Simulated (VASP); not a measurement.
Set up this calculation in VASP 6.6.1, as the native input.

| Item | Value |
| --- | --- |
| Task | single point |
| Functional | PBE |
| Potentials or basis | VASP PAW PBE potentials, release 64 (Al, N, Ga_d) |
| Cutoff | 600 eV |
| k mesh | 8 × 8 × 6 |
| Occupations | gaussian, width 0.01 eV |
| Spin | no spin polarisation |
| Dipole correction | no |
| Further INCAR settings | ALGO = Normal; EDIFF = 1e-06; NBANDS = 21 |

The structure of AlGaN2 lies in POSCAR:

```
AlGaN2
1.0
    2.9225650159      0.0000000000      0.0000000000
    0.0000000000      2.9225650159      0.0000000000
    0.0000000000      0.0000000000      4.1372293906
Al N Ga
1 2 1
Direct
    0.0000000000      0.0000000000      0.0000000000
    0.0000000000      0.0000000000      0.5000000000
    0.5000000000      0.5000000000      0.0000000000
    0.5000000000      0.5000000000      0.5000000000
```

The input as run:

INCAR

```
SYSTEM = AlGaN2
ALGO = Normal
EDIFF = 1E-6
ENCUT = 600
GGA = PE
GGA_COMPAT = .FALSE.
ISIF = 2
ISMEAR = 0
LASPH = .TRUE.
LCHARG = .FALSE.
LREAL = .FALSE.
LWAVE = .FALSE.
NBANDS = 21
NELM = 120
PREC = Accurate
SIGMA = 0.01
```

KPOINTS

```
k-points
0
G
  8 8 6
  0 0 0
```

Potentials or basis: VASP PAW PBE potentials, release 64 (Al, N, Ga_d).

The run is started by

```sh
$ cat potpaw_PBE.64/Al/POTCAR potpaw_PBE.64/N/POTCAR potpaw_PBE.64/Ga_d/POTCAR > POTCAR
$ mpirun -np 1 vasp_std > vasp.out
```

Results of the run:

```
Pressure               : 7.5 GPa
Band gap on the k mesh : 1.17 eV (least direct gap 2.31 eV)
```

Caveat: the cell stands under pressure.

It took 60 s on 1 thread of Intel Xeon 8259CL (shared host), peak memory 0.19 GiB.
